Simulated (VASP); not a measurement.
# GaSb in VASP: a series of runs

Runs on GaSb. Level: PBE+D3(BJ). Tasks: single point.

All numbers are computed with VASP 6.6.1; they aren't measurements. Logs are shortened: lines on timing, memory, paths and dates and some standing lists are left out, and cuts for length are marked.

### 1 The cell of the first run

The cell holds a slab with vacuum, 4 atoms: a = 4.349 Å, b = 4.349 Å, c = 18.910 Å, α = 90.00°, β = 90.00°, γ = 120.00°.

### 2 Single point, PBE+D3(BJ) (layers slid over each other, then relaxed in part)

Contents of INCAR:

```
ALGO = Normal ; DIPOL = 0.5 0.5 0.348
EDIFF = 1E-6 ; ENCUT = 400
GGA = PE ; GGA_COMPAT = False
IDIPOL = 3 ; ISIF = 2
ISMEAR = 0 ; IVDW = 12
LASPH = True ; LCHARG = True
LDIPOL = True ; LELF = True
LREAL = False ; LVACPOTAV = True
LVHAR = True ; LWAVE = False
NBANDS = 26 ; NELM = 120
NELMDL = -8 ; PREC = Accurate
SIGMA = 0.05
```

Contents of KPOINTS:

```
k-points
0
Gamma
  6 6 1
```

Contents of POSCAR:

```
GaSb
1.0
    4.3491655058      0.0000000000      0.0000000000
   -2.1745827529      3.7664878133      0.0000000000
    0.0000000000      0.0000000000     18.9102907523
Ga Sb
2 2
Direct
    0.3333333333      0.6666666667      0.2901205105
    0.6666666667      0.8333333334      0.4587164984
    0.6666666667      0.3333333334      0.2379656695
    0.3333333333      1.1666666666      0.4044310885
```

Potentials or basis: VASP PAW PBE potentials, release 64 (Ga_d, Sb).

Started as:

```
$ cat potpaw_PBE.64/Ga_d/POTCAR potpaw_PBE.64/Sb/POTCAR > POTCAR
$ mpirun -np 1 vasp_std > vasp.out
```

OUTCAR:

```text
EDIFF = 1E-6
   ENCUT = 400
   GGA = PE
   ISIF = 2
   ISMEAR = 0
   IVDW = 12
   LASPH = True
   LREAL = False
   NELM = 120
   NELMDL = -8
   PREC = Accurate
 IVDW          = 12

 ion  position               nearest neighbor table
   1  0.333  0.667  0.290-   3 2.70   3 2.70   3 2.70   4 3.07   4 3.07
   2  0.667  0.833  0.459-   4 2.71   4 2.71   4 2.71
   3  0.667  0.333  0.238-   1 2.70   1 2.70   1 2.70   4 3.39
   4  0.333  0.167  0.404-   2 2.71   2 2.71   2 2.71   1 3.07   1 3.07   3 3.39

  LATTYP: Found a hexagonal cell.
 ALAT       =     4.3491655058
 C/A-ratio  =     4.3480273922

  Lattice vectors:

 A1 = (   4.3491655058,   0.0000000000,   0.0000000000)
 A2 = (  -2.1745827529,   3.7664878133,   0.0000000000)
 A3 = (   0.0000000000,   0.0000000000,  18.9102907523)

Analysis of symmetry for initial positions (statically):
=====================================================================
 Subroutine PRICEL returns:
 Original cell was already a primitive cell.

 Routine SETGRP: Setting up the symmetry group for a
 hexagonal supercell.

 Subroutine GETGRP returns: Found  2 space group operations
 (whereof  2 operations were pure point group operations)
 out of a pool of 24 trial point group operations.

The static configuration has the point symmetry C_1h.

Analysis of symmetry for dynamics (positions and initial velocities):
=====================================================================
 Subroutine PRICEL returns:
 Original cell was already a primitive cell.

 Routine SETGRP: Setting up the symmetry group for a
 hexagonal supercell.

 Subroutine GETGRP returns: Found  2 space group operations
 (whereof  2 operations were pure point group operations)
 out of a pool of 24 trial point group operations.

The dynamic configuration has the point symmetry C_1h.

 Subroutine INISYM returns: Found  2 space group operations
 (whereof  2 operations are pure point group operations),
 and found     1 'primitive' translations

----------------------------------------------------------------------------------------

                                     Primitive cell

  volume of cell :     309.7710

  direct lattice vectors                    reciprocal lattice vectors
     4.349165506  0.000000000  0.000000000     0.229929167  0.132749666  0.000000000
    -2.174582753  3.766487813  0.000000000     0.000000000  0.265499332  0.000000000
     0.000000000  0.000000000 18.910290752     0.000000000  0.000000000  0.052881260

  length of vectors
     4.349165506  4.349165506 18.910290752     0.265499332  0.265499332  0.052881260

  position of ions in fractional coordinates (direct lattice)
     0.333333333  0.666666667  0.290120511
     0.666666667  0.833333333  0.458716498
     0.666666667  0.333333333  0.237965669
     0.333333333  0.166666667  0.404431088

  ion indices of the primitive-cell ions
   primitive index   ion index
                 1           1
                 2           2
                 3           3
                 4           4

----------------------------------------------------------------------------------------

 KPOINTS: k-points

Automatic generation of k-mesh.
 Grid dimensions read from file:
 generate k-points for:    6    6    1

 Generating k-lattice:

  Cartesian coordinates                     Fractional coordinates (reciprocal lattice)
     0.038321528  0.022124944  0.000000000     0.166666667  0.000000000  0.000000000
     0.000000000  0.044249889  0.000000000     0.000000000  0.166666667  0.000000000
     0.000000000  0.000000000  0.052881260     0.000000000  0.000000000  1.000000000

  Length of vectors
     0.044249889  0.044249889  0.052881260

  Shift w.r.t. Gamma in fractional coordinates (k-lattice)
     0.000000000  0.000000000  0.000000000

 Subroutine IBZKPT returns following result:
 ===========================================

 Found     13 irreducible k-points:

 Following reciprocal coordinates:
            Coordinates               Weight
  0.000000  0.000000  0.000000      1.000000
  0.166667  0.000000  0.000000      2.000000
  0.000000  0.166667  0.000000      4.000000
  0.333333  0.000000  0.000000      2.000000
  0.000000  0.333333  0.000000      4.000000
  0.500000  0.000000  0.000000      1.000000
  0.000000  0.500000  0.000000      2.000000
  0.166667  0.166667  0.000000      4.000000
 -0.166667  0.333333  0.000000      2.000000
  0.333333  0.166667  0.000000      4.000000
 -0.166667  0.500000  0.000000      4.000000
  0.500000  0.333333  0.000000      4.000000
  0.333333  0.333333  0.000000      2.000000
   k-points           NKPTS =     13   k-points in BZ     NKDIM =     13   number of bands    NBANDS=     26
   number of dos      NEDOS =    301   number of ions     NIONS =      4
   total plane-waves  NPLWV =  98784
   dimension x,y,z NGX =    28 NGY =   28 NGZ =  126
   dimension x,y,z NGXF=    56 NGYF=   56 NGZF=  252
   ions per type =               2   2
   NGX,Y,Z   is equivalent  to a cutoff of  10.70, 10.70, 11.08 a.u.
   NGXF,Y,Z  is equivalent  to a cutoff of  21.41, 21.41, 22.15 a.u.
 SYSTEM =  unknown system
   PREC   = accura    normal or accurate (medium, high low for compatibility)
   ISTART =      0    job   : 0-new  1-cont  2-samecut
   ICHARG =      2    charge: 1-file 2-atom 10-const
   ISPIN  =      1    spin polarized calculation?
   LNONCOLLINEAR =      F non collinear calculations
   LSORBIT =      F    spin-orbit coupling
   LASPH  =      T    aspherical Exc in radial PAW
   ENCUT  =  400.0 eV  29.40 Ry    5.42 a.u.   7.09  7.09 30.84*2*pi/ulx,y,z
   NELM   =    120;   NELMIN=  2; NELMDL= -8     # of ELM steps
   EDIFF  = 0.1E-05   stopping-criterion for ELM
   LREAL  =      F    real-space projection
   EDIFFG = 0.1E-04   stopping-criterion for IOM
   NSW    =      0    number of steps for IOM
   IBRION =     -1    ionic relax: 0-MD 1-quasi-New 2-CG
   NFREE  =      0    steps in history (QN), initial steepest desc. (CG)
   ISIF   =      2    stress and relaxation
   ISYM   =      2    0-nonsym 1-usesym 2-fastsym
   POTIM  = 0.5000    time-step for ionic-motion
   TEBEG  =    0.0;   TEEND  =   0.0 temperature during run
   PSTRESS=    0.0 pullay stress
   NELECT =      36.0000    total number of electrons
   NUPDOWN=      -1.0000    fix difference up-down
   EMIN   =  10.00;   EMAX   =-10.00  energy-range for DOS
   EFERMI =   0.00;   METHOD = LEGACY
   ISMEAR =     0;   SIGMA  =   0.05  broadening in eV -4-tet -1-fermi 0-gaus
   EFERMI_NEDOS =   21; number of points for ismear=-14 and -15
   IALGO  =     38    algorithm
   IMIX   =      4    mixing-type and parameters
     AMIX     =   0.40;   BMIX     =  1.00
     AMIX_MAG =   1.60;   BMIX_MAG =  1.00
  volume/ion in A,a.u.               =      77.44       522.61
  Fermi-wavevector in a.u.,A,eV,Ry     =   0.798906  1.509713  8.683919  0.638250
  Thomas-Fermi vector in A             =   1.905907
   LORBIT       =      0    0 simple, 1 ext, 2 COOP (PROOUT), +10 PAW based schemes
   GGA     = PE    functional components
   LHFCALC =     F    Hartree Fock is set to
   AEXX    =    0.0000 exact exchange contribution
   IVDW    =    12    specifies the selected vdW correction
   LEPSILON=     F    determine dielectric tensor
   LRPA    =     F    only Hartree local field effects (RPA)
 non-spin polarized calculation
 Gauss-broadening in eV      SIGMA  =   0.05
  energy-cutoff  :      400.00
  volume of cell :      309.77
 maximum number of plane-waves:      5661
   NGX = 15   NGY = 15   NGZ = 61

 dipolmoment           0.000000      0.000000      0.015843 electrons x Angstroem

 number of electron      35.9999983 magnetization

 dipolmoment           0.000000      0.000000     -0.032384 electrons x Angstroem

 Free energy of the ion-electron system (eV)
  ---------------------------------------------------
  ext. energy  EPLUGINS =         0.00000000
  ---------------------------------------------------
  free energy    TOTEN  =       -13.25263068 eV

  energy without entropy =      -13.25262940  energy(sigma->0) =      -13.25263004

 E-fermi :  -0.9885     XC(G=0):  -4.0572

 val. band max:       -1.1308444321   @ k =   0.0000   0.0000   0.0000
 cond. band min:      -0.8428547031   @ k =   0.3333   0.0000   0.0000
 fundamental gap:      0.2879897291
 Fermi energy:        -0.9885184307

 k-point     1 :       0.0000    0.0000    0.0000
  band No.  band energies     occupation
      1     -15.8459      2.00000
      2     -15.8324      2.00000
      3     -15.8154      2.00000
      4     -15.7895      2.00000
      5     -15.7857      2.00000
      6     -15.7734      2.00000
[... 18 lines left out ...]
     25       3.2557      0.00000
     26       3.3460      0.00000

 k-point     2 :       0.1667    0.0000    0.0000
  band No.  band energies     occupation
      1     -15.8477      2.00000
      2     -15.8329      2.00000
      3     -15.8170      2.00000
      4     -15.7888      2.00000
      5     -15.7830      2.00000
      6     -15.7771      2.00000
[... 18 lines left out ...]
     25       3.5438      0.00000
     26       3.6326      0.00000

 k-point     3 :       0.0000    0.1667    0.0000
  band No.  band energies     occupation
      1     -15.8444      2.00000
      2     -15.8373      2.00000
      3     -15.8153      2.00000
      4     -15.7914      2.00000
      5     -15.7858      2.00000
      6     -15.7744      2.00000
[... 253 lines left out ...]
 k-point    12 :       0.5000    0.3333    0.0000
  band No.  band energies     occupation
      1     -15.8550      2.00000
      2     -15.8363      2.00000
      3     -15.8194      2.00000
      4     -15.7984      2.00000
      5     -15.7823      2.00000
      6     -15.7741      2.00000
[... 18 lines left out ...]
     25       4.3920      0.00000
     26       5.0514      0.00000

 k-point    13 :       0.3333    0.3333    0.0000
  band No.  band energies     occupation
      1     -15.8555      2.00000
      2     -15.8367      2.00000
      3     -15.8207      2.00000
      4     -15.7984      2.00000
      5     -15.7786      2.00000
      6     -15.7773      2.00000
[... 18 lines left out ...]
     25       4.8390      0.00000
     26       5.2151      0.00000

------------------------ aborting loop because EDIFF is reached ----------------------------------------

 Edisp (eV)   -0.94148

 E8    (eV) :    -0.4623

  FORCE on cell =-STRESS in cart. coord.  units (eV):
  Direction    XX          YY          ZZ          XY          YZ          ZX
  --------------------------------------------------------------------------------------
  -------------------------------------------------------------------------------------
  Total      -0.90297    -0.79922    -0.09351    -0.08984    -0.21399    -0.37064
  in kB      -4.67027    -4.13370    -0.48365    -0.46469    -1.10679    -1.91701
  external pressure =       -3.10 kB  Pullay stress =        0.00 kB

 VOLUME and BASIS-vectors are now :
 -----------------------------------------------------------------------------
  energy-cutoff  :      400.00
  volume of cell :      309.77
      direct lattice vectors                 reciprocal lattice vectors
     4.349165506  0.000000000  0.000000000     0.229929167  0.132749666  0.000000000
    -2.174582753  3.766487813  0.000000000     0.000000000  0.265499332  0.000000000
     0.000000000  0.000000000 18.910290752     0.000000000  0.000000000  0.052881260

 POSITION                                       TOTAL-FORCE (eV/Angst)
 -----------------------------------------------------------------------------------
     -0.00000      2.51099      5.48626        -0.211535     -0.122130      0.012016
      1.08729      3.13874      8.67446         0.102942      0.059434      0.012455
      2.17458      1.25550      4.50000         0.296469      0.171167     -0.014428
      1.08729      0.62775      7.64791        -0.187877     -0.108471     -0.010044
 -----------------------------------------------------------------------------------
    total drift:                               -0.000006     -0.000005     -0.001616

  FREE ENERGIE OF THE ION-ELECTRON SYSTEM (eV)
  ---------------------------------------------------
  free  energy   TOTEN  =       -14.1941063475 eV

  energy  without entropy=      -14.1941050683  energy(sigma->0) =      -14.19410571

 vacuum level on the upper side and lower side of the slab         3.204         3.561
```

Wall time 1.9 min (1 thread of Intel Xeon (Emerald Rapids), shared host); peak memory 0.32 GiB.

What came out:

```yaml
Free_energy: -14.1941 eV
Largest_force: 0.343 eV/Å
Band_gap_on_the_k_mesh: zero (bands 18 and 19 overlap by 0.49 eV)
Dispersion_energy_per_atom: -0.235 eV
```

Forces in eV/Å, atoms in the order of the input:
```
Ga  -0.212 -0.122  0.012
Ga   0.103  0.059  0.012
Sb   0.296  0.171 -0.014
Sb  -0.188 -0.108 -0.010
```

Caveat: the cell differs from its parent crystal (layers slid over each other, then relaxed in part); spin-orbit coupling is left out, which moves the levels of the heavy elements.

[end of part 1 of 2]

The gap in the log of VASP goes by the Fermi energy; the results here count the filled bands.